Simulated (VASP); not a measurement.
# CoSi2 (Fm-3m) in VASP: a series of runs

CoSi2 is run at these levels: PBEsol; tasks: single point.

Program: VASP 6.6.1. These are calculated values, not measurements. Logs are shortened: lines on timing, memory, paths and dates and some standing lists are left out, and cuts for length are marked.

## (1) The cell of the first run

Symmetry: Fm-3m, No. 225, cubic system. Conventional cell: a = 5.356 Å, b = 5.356 Å, c = 5.356 Å, α = 90.00°, β = 90.00°, γ = 90.00°. Co (site symmetry m-3m) has 8 Si at 2.32 Å within 3.1 Å. Si (site symmetry -43m) has 4 Co at 2.32 Å and 6 Si at 2.68 Å within 3.1 Å.

## (2) Single point, PBEsol

Input file INCAR:

```
SYSTEM = CoSi2
PREC     = Accurate       ! precision mode
ENCUT    = 600            ! plane-wave cutoff, eV
EDIFF    = 1E-6           ! SCF threshold, eV
ISMEAR   = 0              ! smearing method
SIGMA    = 0.1            ! smearing width, eV
LREAL    = .False.        ! projectors in reciprocal space
LASPH    = .True.         ! aspherical terms in the spheres
NELM     = 120            ! most SCF steps
ALGO     = Normal         ! electronic algorithm
ISIF     = 2              ! what is computed and relaxed
LWAVE    = .False.        ! write WAVECAR
LCHARG   = .False.        ! write CHGCAR
GGA      = PS             ! functional
NBANDS   = 16             ! bands
GGA_COMPAT= .False.
```

Input file KPOINTS:

```
Automatic mesh
0
Gamma
  6 6 6
  0 0 0
```

Input file POSCAR:

```
CoSi2
1.0
    0.0000000000      2.6780000000      2.6780000000
    2.6780000000      0.0000000000      2.6780000000
    2.6780000000      2.6780000000      0.0000000000
Co Si
1 2
Direct
    0.0000000000      0.0000000000      0.0000000000
    0.2500000000      0.2500000000      0.2500000000
    0.7500000000      0.7500000000      0.7500000000
```

Potentials or basis: VASP PAW PBE potentials, release 64 (Co, Si).

Run with:

```sh
> cat potpaw_PBE.64/Co/POTCAR potpaw_PBE.64/Si/POTCAR > POTCAR
> mpirun -np 1 vasp_std > vasp.out
```

OUTCAR:

```text
SYSTEM = CoSi2
   PREC = Accurate
   ENCUT = 600
   EDIFF = 1E-6
   ISMEAR = 0
   LREAL = .False.
   LASPH = .True.
   NELM = 120
   ISIF = 2
   GGA = PS

 ion  position               nearest neighbor table
   1  0.000  0.000  0.000-   3 2.32   2 2.32   3 2.32   2 2.32   3 2.32   3 2.32   2 2.32   2 2.32

   2  0.250  0.250  0.250-   1 2.32   1 2.32   1 2.32   1 2.32   3 2.68   3 2.68   3 2.68   3 2.68
                             3 2.68   3 2.68
   3  0.750  0.750  0.750-   1 2.32   1 2.32   1 2.32   1 2.32   2 2.68   2 2.68   2 2.68   2 2.68
                             2 2.68   2 2.68

  LATTYP: Found a face centered cubic cell.
 ALAT       =     5.3560000000

  Lattice vectors:

 A1 = (   0.0000000000,   2.6780000000,   2.6780000000)
 A2 = (   2.6780000000,   0.0000000000,   2.6780000000)
 A3 = (   2.6780000000,   2.6780000000,   0.0000000000)

Analysis of symmetry for initial positions (statically):
=====================================================================
 Subroutine PRICEL returns:
 Original cell was already a primitive cell.

 Routine SETGRP: Setting up the symmetry group for a
 face centered cubic supercell.

 Subroutine GETGRP returns: Found 48 space group operations
 (whereof 48 operations were pure point group operations)
 out of a pool of 48 trial point group operations.

The static configuration has the point symmetry O_h .

Analysis of symmetry for dynamics (positions and initial velocities):
=====================================================================
 Subroutine PRICEL returns:
 Original cell was already a primitive cell.

 Routine SETGRP: Setting up the symmetry group for a
 face centered cubic supercell.

 Subroutine GETGRP returns: Found 48 space group operations
 (whereof 48 operations were pure point group operations)
 out of a pool of 48 trial point group operations.

The dynamic configuration has the point symmetry O_h .

 Subroutine INISYM returns: Found 48 space group operations
 (whereof 48 operations are pure point group operations),
 and found     1 'primitive' translations

----------------------------------------------------------------------------------------

                                     Primitive cell

  volume of cell :      38.4115

[... 71 lines left out ...]
 SYSTEM =  CoSi2
   PREC   = accura    normal or accurate (medium, high low for compatibility)
   ISTART =      0    job   : 0-new  1-cont  2-samecut
   ICHARG =      2    charge: 1-file 2-atom 10-const
   ISPIN  =      1    spin polarized calculation?
   LNONCOLLINEAR =      F non collinear calculations
   LSORBIT =      F    spin-orbit coupling
   LASPH  =      T    aspherical Exc in radial PAW
   ENCUT  =  600.0 eV  44.10 Ry    6.64 a.u.   7.56  7.56  7.56*2*pi/ulx,y,z
   NELM   =    120;   NELMIN=  2; NELMDL= -5     # of ELM steps
   EDIFF  = 0.1E-05   stopping-criterion for ELM
   LREAL  =      F    real-space projection
[... 7 lines left out ...]
   TEBEG  =    0.0;   TEEND  =   0.0 temperature during run
   PSTRESS=    0.0 pullay stress
   NELECT =      17.0000    total number of electrons
   NUPDOWN=      -1.0000    fix difference up-down
   EMIN   =  10.00;   EMAX   =-10.00  energy-range for DOS
   EFERMI =   0.00;   METHOD = LEGACY
   ISMEAR =     0;   SIGMA  =   0.10  broadening in eV -4-tet -1-fermi 0-gaus
   EFERMI_NEDOS =   21; number of points for ismear=-14 and -15
   IALGO  =     38    algorithm
   IMIX   =      4    mixing-type and parameters
     AMIX     =   0.40;   BMIX     =  1.00
     AMIX_MAG =   1.60;   BMIX_MAG =  1.00
  volume/ion in A,a.u.               =      12.80        86.40
  Fermi-wavevector in a.u.,A,eV,Ry     =   1.247586  2.357596 21.177078  1.556471
  Thomas-Fermi vector in A             =   2.381712
   LORBIT       =      0    0 simple, 1 ext, 2 COOP (PROOUT), +10 PAW based schemes
   GGA     = PS    functional components
   LHFCALC =     F    Hartree Fock is set to
   AEXX    =    0.0000 exact exchange contribution
   IVDW    =     0    specifies the selected vdW correction
   LEPSILON=     F    determine dielectric tensor
   LRPA    =     F    only Hartree local field effects (RPA)
 non-spin polarized calculation
 Gauss-broadening in eV      SIGMA  =   0.10
  energy-cutoff  :      600.00
  volume of cell :       38.41
 maximum number of plane-waves:      1303
   NGX = 15   NGY = 15   NGZ = 15

 number of electron      17.0000005 magnetization

 Free energy of the ion-electron system (eV)
  ---------------------------------------------------
  ext. energy  EPLUGINS =         0.00000000
  ---------------------------------------------------
  free energy    TOTEN  =       -20.96444799 eV

  energy without entropy =      -20.95554536  energy(sigma->0) =      -20.95999667

 E-fermi :  10.1333     XC(G=0): -11.8557

 val. band max:        9.7586350412   @ k =  -0.1667   0.1667   0.0000
 cond. band min:      10.1502394654   @ k =  -0.3333   0.1667   0.0000
 fundamental gap:      0.3916044242
 Fermi energy:        10.1333480205

 k-point     1 :       0.0000    0.0000    0.0000
  band No.  band energies     occupation
      1      -3.1229      2.00000
      2       5.9184      2.00000
      3       5.9184      2.00000
      4       5.9184      2.00000
      5       8.0973      2.00000
      6       8.0973      2.00000
[... 281 lines left out ...]
      3       3.3196      2.00000
      4       4.8241      2.00000
      5       7.2627      2.00000
      6       7.9175      2.00000
[... 8 lines left out ...]
     15      20.8339      0.00000
     16      21.8549      0.00000

------------------------ aborting loop because EDIFF is reached ----------------------------------------

  FORCE on cell =-STRESS in cart. coord.  units (eV):
  Direction    XX          YY          ZZ          XY          YZ          ZX
  --------------------------------------------------------------------------------------
  -------------------------------------------------------------------------------------
  Total       -1.0701135     -1.0701135     -1.0701135      0.0000000      0.0000000     -0.0000000
  in kB      -44.6353268    -44.6353268    -44.6353268      0.0000000      0.0000000     -0.0000000
  external PRESSURE =     -44.6353268 kB  Pullay stress =       0.0000000 kB

 VOLUME and BASIS-vectors are now :
 -----------------------------------------------------------------------------
  energy-cutoff  :      600.00
  volume of cell :       38.41
      direct lattice vectors                 reciprocal lattice vectors
     0.000000000  2.678000000  2.678000000    -0.186706497  0.186706497  0.186706497
     2.678000000  0.000000000  2.678000000     0.186706497 -0.186706497  0.186706497
     2.678000000  2.678000000  0.000000000     0.186706497  0.186706497 -0.186706497

 POSITION                                       TOTAL-FORCE (eV/Angst)
 -----------------------------------------------------------------------------------
      0.00000      0.00000      0.00000        -0.000000     -0.000000      0.000000
      1.33900      1.33900      1.33900         0.000000     -0.000000      0.000000
      4.01700      4.01700      4.01700        -0.000000      0.000000     -0.000000
 -----------------------------------------------------------------------------------
    total drift:                                0.000000     -0.000000     -0.000000

  FREE ENERGIE OF THE ION-ELECTRON SYSTEM (eV)
  ---------------------------------------------------
  free  energy   TOTEN  =       -20.9644479885 eV

  energy  without entropy=      -20.9555453550  energy(sigma->0) =      -20.95999667
```

OSZICAR:

```text
N       E                     dE             d eps       ncg     rms          rms(c)
DAV:   1     0.607613513226E+02    0.60761E+02   -0.76366E+03   512   0.115E+03
DAV:   2    -0.192186003529E+02   -0.79980E+02   -0.70876E+02   552   0.211E+02
DAV:   3    -0.225202046954E+02   -0.33016E+01   -0.32478E+01   672   0.468E+01
DAV:   4    -0.225817232262E+02   -0.61519E-01   -0.61480E-01   608   0.598E+00
DAV:   5    -0.225837210586E+02   -0.19978E-02   -0.19978E-02   672   0.116E+00    0.151E+01
DAV:   6    -0.265922054561E+02   -0.40085E+01   -0.27104E+01   536   0.108E+02    0.185E+01
DAV:   7    -0.210103037056E+02    0.55819E+01   -0.11542E+01   632   0.838E+01    0.323E+00
DAV:   8    -0.210026257667E+02    0.76779E-02   -0.81766E-01   624   0.623E+00    0.195E+00
DAV:   9    -0.209649408077E+02    0.37685E-01   -0.95519E-02   576   0.554E+00    0.487E-01
DAV:  10    -0.209645895749E+02    0.35123E-03   -0.60000E-03   696   0.122E+00    0.132E-01
DAV:  11    -0.209644373950E+02    0.15218E-03   -0.71580E-04   712   0.473E-01    0.398E-02
DAV:  12    -0.209644505373E+02   -0.13142E-04   -0.42108E-05   576   0.468E-02    0.163E-02
DAV:  13    -0.209644479060E+02    0.26313E-05   -0.43577E-06   696   0.351E-02    0.595E-03
DAV:  14    -0.209644479885E+02   -0.82444E-07   -0.57660E-07   320   0.848E-03
   1 F= -.20964448E+02 E0= -.20959997E+02  d E =-.890263E-02
```

Run time: 28 s. Hardware: 1 thread of Intel Xeon 8259CL, shared host; peak memory 0.17 GiB.

Results:

* Free energy: -20.9644 eV
* Pressure: -4.5 GPa
* Band gap on the k mesh: zero (an odd number of electrons rules out a gap without spin polarisation)

Levels at points of the mesh, in eV from the Fermi level:
| k point | band 6 | band 7 | band 8 | band 9 | band 10 | band 11 | band 12 | band 13 |
| --- | --- | --- | --- | --- | --- | --- | --- | --- |
| (0.00, 0.00, 0.00) | -2.04 | 0.65 | 3.29 | 3.29 | 3.29 | 3.30 | 3.30 | 3.30 |
| (0.50, 0.00, 0.00) | -1.76 | -1.76 | -0.60 | -0.60 | 2.52 | 3.29 | 3.29 | 4.22 |
| (0.50, 0.50, 0.00) | -2.10 | -2.10 | -2.06 | -1.46 | 1.45 | 2.74 | 8.45 | 9.46 |

Caveat: the cell stands under tension; the PAW data sets were made with another functional, which shifts forces and pressure a little; an odd number of electrons without spin polarisation forces a metal; a magnetic or distorted state may lie lower. Spin polarisation is off, so any magnetic state and its effect on volume and gap are missing.

## (3) Single point, PBEsol

This run uses another cell than the first one, of 12.49 Å³/atom.

Input file INCAR:

```
ALGO = Normal
EDIFF = 1E-6
ENCUT = 600
GGA = PS
GGA_COMPAT = F
ISIF = 2
ISMEAR = 0
LASPH = T
LCHARG = F
LREAL = F
LWAVE = F
NBANDS = 16
NELM = 120
PREC = Accurate
SIGMA = 0.1
```

Input file KPOINTS:

```
k-points
0
Gamma
  14 14 14
```

Input file POSCAR:

```
CoSi2
1.0
    0.0000000000      2.6562384338      2.6562384338
    2.6562384338      0.0000000000      2.6562384338
    2.6562384338      2.6562384338      0.0000000000
Co Si
1 2
Direct
    0.0000000000      0.0000000000      0.0000000000
    0.2500000000      0.2500000000      0.2500000000
    0.7500000000      0.7500000000      0.7500000000
```

Potentials or basis: VASP PAW PBE potentials, release 64 (Co, Si).

Run with:

```sh
> cat potpaw_PBE.64/Co/POTCAR potpaw_PBE.64/Si/POTCAR > POTCAR
> mpirun -np 1 vasp_std > vasp.out
```

OUTCAR:

```text
EDIFF = 1E-6
   ENCUT = 600
   GGA = PS
   ISIF = 2
   ISMEAR = 0
   LASPH = T
   LREAL = F
   NELM = 120
   PREC = Accurate

 ion  position               nearest neighbor table
   1  0.000  0.000  0.000-   3 2.30   3 2.30   3 2.30   2 2.30   3 2.30   2 2.30   2 2.30   2 2.30

   2  0.250  0.250  0.250-   1 2.30   1 2.30   1 2.30   1 2.30   3 2.66   3 2.66   3 2.66   3 2.66
                             3 2.66   3 2.66
   3  0.750  0.750  0.750-   1 2.30   1 2.30   1 2.30   1 2.30   2 2.66   2 2.66   2 2.66   2 2.66
                             2 2.66   2 2.66

  LATTYP: Found a face centered cubic cell.
 ALAT       =     5.3124768676

  Lattice vectors:

 A1 = (   0.0000000000,   2.6562384338,   2.6562384338)
 A2 = (   2.6562384338,   0.0000000000,   2.6562384338)
 A3 = (   2.6562384338,   2.6562384338,   0.0000000000)

Analysis of symmetry for initial positions (statically):
=====================================================================
 Subroutine PRICEL returns:
 Original cell was already a primitive cell.

 Routine SETGRP: Setting up the symmetry group for a
 face centered cubic supercell.

 Subroutine GETGRP returns: Found 48 space group operations
 (whereof 48 operations were pure point group operations)
 out of a pool of 48 trial point group operations.

The static configuration has the point symmetry O_h .

Analysis of symmetry for dynamics (positions and initial velocities):
=====================================================================
 Subroutine PRICEL returns:
 Original cell was already a primitive cell.

 Routine SETGRP: Setting up the symmetry group for a
 face centered cubic supercell.

 Subroutine GETGRP returns: Found 48 space group operations
 (whereof 48 operations were pure point group operations)
[... 119 lines left out ...]
   ISMEAR =     0;   SIGMA  =   0.10  broadening in eV -4-tet -1-fermi 0-gaus
   EFERMI_NEDOS =   21; number of points for ismear=-14 and -15
   IALGO  =     38    algorithm
   IMIX   =      4    mixing-type and parameters
     AMIX     =   0.40;   BMIX     =  1.00
     AMIX_MAG =   1.60;   BMIX_MAG =  1.00
  volume/ion in A,a.u.               =      12.49        84.32
  Fermi-wavevector in a.u.,A,eV,Ry     =   1.257807  2.376911 21.525492  1.582079
  Thomas-Fermi vector in A             =   2.391448
   LORBIT       =      0    0 simple, 1 ext, 2 COOP (PROOUT), +10 PAW based schemes
   GGA     = PS    functional components
   LHFCALC =     F    Hartree Fock is set to
   AEXX    =    0.0000 exact exchange contribution
   IVDW    =     0    specifies the selected vdW correction
   LEPSILON=     F    determine dielectric tensor
   LRPA    =     F    only Hartree local field effects (RPA)
 non-spin polarized calculation
 Gauss-broadening in eV      SIGMA  =   0.10
  energy-cutoff  :      600.00
  volume of cell :       37.48
 maximum number of plane-waves:      1268
   NGX = 15   NGY = 15   NGZ = 15

 number of electron      17.0000001 magnetization

 Free energy of the ion-electron system (eV)
  ---------------------------------------------------
  ext. energy  EPLUGINS =         0.00000000
  ---------------------------------------------------
  free energy    TOTEN  =       -20.98437651 eV

  energy without entropy =      -20.97924578  energy(sigma->0) =      -20.98181115

 E-fermi :  10.3462     XC(G=0): -11.9678

 val. band max:       10.2591432124   @ k =   0.4286   0.0714   0.0000
 cond. band min:      10.3476820934   @ k =   0.4286   0.2143   0.0714
 fundamental gap:      0.0885388810
 Fermi energy:        10.3461591274

 k-point     1 :       0.0000    0.0000    0.0000
  band No.  band energies     occupation
      1      -2.9804      2.00000
      2       6.1374      2.00000
      3       6.1374      2.00000
      4       6.1374      2.00000
      5       8.3429      2.00000
      6       8.3429      2.00000
[... 433 lines left out ...]
      3       6.2824      2.00000
      4       6.3534      2.00000
      5       7.5013      2.00000
      6       8.5281      2.00000
[... 8 lines left out ...]
     15      18.7538      0.00000
     16      19.0388      0.00000

 [... further k-points ...]

------------------------ aborting loop because EDIFF is reached ----------------------------------------

  FORCE on cell =-STRESS in cart. coord.  units (eV):
  Direction    XX          YY          ZZ          XY          YZ          ZX
  --------------------------------------------------------------------------------------
  -------------------------------------------------------------------------------------
  Total        0.0010166      0.0010166      0.0010166     -0.0000000     -0.0000000     -0.0000000
  in kB        0.0434542      0.0434542      0.0434542     -0.0000000     -0.0000000     -0.0000000
  external PRESSURE =       0.0434542 kB  Pullay stress =       0.0000000 kB

 VOLUME and BASIS-vectors are now :
 -----------------------------------------------------------------------------
  energy-cutoff  :      600.00
  volume of cell :       37.48
      direct lattice vectors                 reciprocal lattice vectors
     0.000000000  2.656238434  2.656238434    -0.188236114  0.188236114  0.188236114
     2.656238434  0.000000000  2.656238434     0.188236114 -0.188236114  0.188236114
     2.656238434  2.656238434  0.000000000     0.188236114  0.188236114 -0.188236114

 POSITION                                       TOTAL-FORCE (eV/Angst)
 -----------------------------------------------------------------------------------
      0.00000      0.00000      0.00000        -0.000000     -0.000000      0.000000
      1.32812      1.32812      1.32812         0.000000      0.000000      0.000000
      3.98436      3.98436      3.98436        -0.000000     -0.000000     -0.000000
 -----------------------------------------------------------------------------------
    total drift:                                0.000000     -0.000000     -0.000000

  FREE ENERGIE OF THE ION-ELECTRON SYSTEM (eV)
  ---------------------------------------------------
  free  energy   TOTEN  =       -20.9843765132 eV

  energy  without entropy=      -20.9792457829  energy(sigma->0) =      -20.98181115
```

stdout:

```text
POSCAR found type information on POSCAR CoSi
 POSCAR found :  2 types and       3 ions
 scaLAPACK will be used
 -----------------------------------------------------------------------------
|                                                                             |
|                                                                             |
|     You enforced a specific xc type in the INCAR file but a different       |
|     I HOPE YOU KNOW WHAT YOU ARE DOING!                                     |
|                                                                             |
 -----------------------------------------------------------------------------

 LDA part: xc-table for (Slater+PW92), standard interpolation
 POSCAR, INCAR and KPOINTS ok, starting setup
 FFT: planning ... GRIDC
 FFT: planning ... GRID_SOFT
 FFT: planning ... GRID
 WAVECAR not read
 entering main loop
```

Wall time 2.3 min (1 thread of Intel Xeon 8259CL, shared host); peak memory 0.22 GiB.

Results:

```yaml
Free_energy: -20.9844 eV
Pressure: 0.0 GPa
Band_gap_on_the_k_mesh: zero (an odd number of electrons rules out a gap without spin polarisation)
```

Levels at points of the mesh, in eV from the Fermi level:
| k point | band 7 | band 8 | band 9 | band 10 | band 11 | band 12 |
| --- | --- | --- | --- | --- | --- | --- |
| (0.00, 0.00, 0.00) | 1.02 | 3.42 | 3.42 | 3.42 | 3.51 | 3.51 |
| (0.50, 0.00, 0.00) | -1.72 | -0.49 | -0.49 | 2.72 | 3.48 | 3.48 |
| (0.50, 0.50, 0.00) | -2.06 | -2.02 | -1.40 | 1.67 | 2.87 | 8.60 |

Caveat: the PAW data sets were made with another functional, which shifts forces and pressure a little; an odd number of electrons without spin polarisation forces a metal; a magnetic or distorted state may lie lower. Spin polarisation is off, so any magnetic state and its effect on volume and gap are missing.

The gap in the log of VASP goes by the Fermi energy; the results here count the filled bands.